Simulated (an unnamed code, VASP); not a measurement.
# SiP5 in VASP and in the unnamed code

Contents of INCAR:

```
SYSTEM = SiP5
PREC     = Accurate       ! precision mode
ENCUT    = 600            ! plane-wave cutoff, eV
EDIFF    = 1E-6           ! SCF threshold, eV
ISMEAR   = 0              ! smearing method
SIGMA    = 0.2            ! smearing width, eV
LREAL    = .False.        ! projectors in reciprocal space
LASPH    = .True.         ! aspherical terms in the spheres
NELM     = 60             ! most SCF steps
ALGO     = Normal         ! electronic algorithm
ISIF     = 3              ! what is computed and relaxed
LWAVE    = .False.        ! write WAVECAR
LCHARG   = .False.        ! write CHGCAR
GGA      = PE             ! functional
IBRION   = 2              ! ionic algorithm
NSW      = 36             ! ionic steps
EDIFFG   = -0.08          ! ionic threshold
```

The input KPOINTS:

```
Automatic mesh
0
Gamma
  4 4 5
  0 0 0
```

File POSCAR:

```
SiP5
1.0
    2.9900000000     -5.1800000000      0.0000000000
    2.9900000000      5.1800000000      0.0000000000
   -1.9917865800      0.0000000000      3.5493219400
Si P
1 5
Direct
    0.0000000000      0.0000000000      0.0000000000
    0.3333000000      0.6667000000      0.0000000000
    0.2167000000      0.8833000000      0.6500000000
    0.6667000000      0.3333000000      0.0000000000
    0.8833000000      0.2167000000      0.6500000000
    0.5500000000      0.5500000000      0.6500000000
```

Input for the unnamed code:

```yaml
crystal:
  lattice:
    - [2.99, -5.18, 0.0]
    - [2.99, 5.18, 0.0]
    - [-1.99178658, 0.0, 3.54932194]
  atoms:
    - { symbol: Si, position: [0.0, 0.0, 0.0] }
    - { symbol: P, position: [0.3333, 0.6667, 0.0] }
    - { symbol: P, position: [0.2167, 0.8833, 0.65] }
    - { symbol: P, position: [0.6667, 0.3333, 0.0] }
    - { symbol: P, position: [0.8833, 0.2167, 0.65] }
    - { symbol: P, position: [0.55, 0.55, 0.65] }
basis:
  ecutwfc: 420
kpoints:
  mp_grid: { grid: [4, 4, 5] }
hamiltonian:
  xc: pbe
scf:
  occupations: { method: gaussian, width: 0.2 }
  lower_state_search: "off"
output:
  forces: true
  stress: true
  eigenvalues: true
relax:
  adjacent_minimum: "off"
  f_tol: 0.08
  max_steps: 16
  cell: { stress_tol: 0.8 }
```

Alike in both runs: task relaxation of cell and atoms; functional PBE; k mesh 4 × 4 × 5; occupations gaussian, width 0.2 eV; no spin polarisation.

```csv
,VASP,unnamed code
version,VASP 6.6.1,unnamed code
potentials or method,"VASP PAW PBE potentials, release 64 (Si, P)","scalar-relativistic, plane waves, PAW"
plane-wave cutoff (eV),600,420
valence electrons in the cell,29,29
```

```csv
,VASP,unnamed code,unnamed code less VASP
"gap on the k mesh at the Fermi level, each at its own relaxed structure (eV)",none,none,-
relaxed volume (Å³/atom),16.77,16.73,-0.034
relaxed length of the cell vector where the two differ most in proportion (Å),3.844,3.821,-0.0235
```

A gap of «none» marks a metal or a gap that the smearing closes.

Run times:

- unnamed code: 78 s of wall time on 1 thread of an Intel Xeon at 2.5 GHz (Skylake/Cascade Lake), started by `dft run input.yaml --threads 1 --pin off --max-ram 2560MiB --backend cpu --events-out ev --progress --plain --runs-dir out`.

Each time is that of a single run on a host shared with other jobs, which can slow it. The unnamed code's time covers its whole relaxation, of 6 steps. The unnamed code was a development build. These times show the scale of the cost.
